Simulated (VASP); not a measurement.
The system is NdZrS2.

```
Nd Zr S
1.0
     3.93669    0.00000    0.00000
    -1.96834    3.40927    0.00000
     0.00000    0.00000    6.79410
Nd Zr S
1 1 2
Direct
  0.66667 0.33333 0.50000
  0.66667 0.33333 0.00000
  0.33333 0.66667 0.36780
  0.33333 0.66667 0.63220
```

The cell was generated, and may not be a known phase.

| Item | Value |
| --- | --- |
| Program | VASP 6.6.1 |
| Task | relaxation of cell and atoms |
| Functional | PBE |
| Potentials or basis | VASP PAW PBE potentials, release 64 (Nd_3, Zr_sv, S), 4f in core |
| Cutoff | 500 eV |
| k mesh | 6 × 6 × 3 |
| Occupations | gaussian, width 0.2 eV |
| Spin | no spin polarisation |

At the start: pressure 32.7 GPa; volume 22.80 Å³/atom.

Q: How do energy, volume and symmetry change on relaxing?

A: Over 16 steps the energy falls by 2635.2 meV/atom and the volume is 20.79 Å³/atom (-8.8 %); space group P-6m2 (No. 187, to 0.1 Å) before and after.

Step by step:
```csv
step,energy change (eV),largest force (eV/Å),pressure (GPa),volume (Å³)
1,0.0000,13.5137,32.72,91.19
2,-3.0610,0.1569,-13.72,167.36
3,-6.0521,2.1996,-9.51,124.51
4,-6.0851,2.4884,-8.65,122.27
5,-6.0911,2.8365,-7.56,119.80
6,-7.8629,2.9937,-6.35,103.66
7,-7.9588,0.4385,46.85,62.99
8,-9.3338,3.2034,0.38,86.80
9,-9.3926,2.2721,21.96,70.80
10,-9.6749,2.9501,9.34,77.78
11,-10.4132,0.4141,5.20,78.94
12,-10.4308,0.0424,5.20,79.16
13,-10.5113,0.3101,-1.83,84.44
14,-10.5157,0.2536,-0.64,83.41
15,-10.5377,0.1297,-0.16,83.25
16,-10.5409,0.0595,0.13,83.16
```

Final structure:
```cif
data_structure
_symmetry_space_group_name_H-M 'P 1'
_symmetry_Int_Tables_number 1
_cell_length_a 3.6335
_cell_length_b 3.6335
_cell_length_c 7.2729
_cell_angle_alpha 90.000
_cell_angle_beta 90.000
_cell_angle_gamma 120.000
_cell_volume 83.16
loop_
_atom_site_label
_atom_site_type_symbol
_atom_site_fract_x
_atom_site_fract_y
_atom_site_fract_z
_atom_site_occupancy
Nd1 Nd 0.66667 0.33333 0.50000 1
Zr1 Zr 0.66667 0.33333 0.00000 1
S1 S 0.33333 0.66667 0.22446 1
S2 S 0.33333 0.66667 0.77554 1
```

Caveat: an odd number of electrons without spin polarisation forces a metal; a magnetic or distorted state may lie lower; the run has no spin polarisation; the relaxation stopped at a loose force limit of 0.08 eV/Å, so its end isn't a converged minimum.

Run time: the PBE cell relaxation behind this (4 atoms in its input) took 5.8 min on one MPI rank of AMD EPYC 9R45 (Zen 5). Command: `mpirun -np 1 vasp_std > vasp.out`. The host was shared with other jobs, which can slow a run.
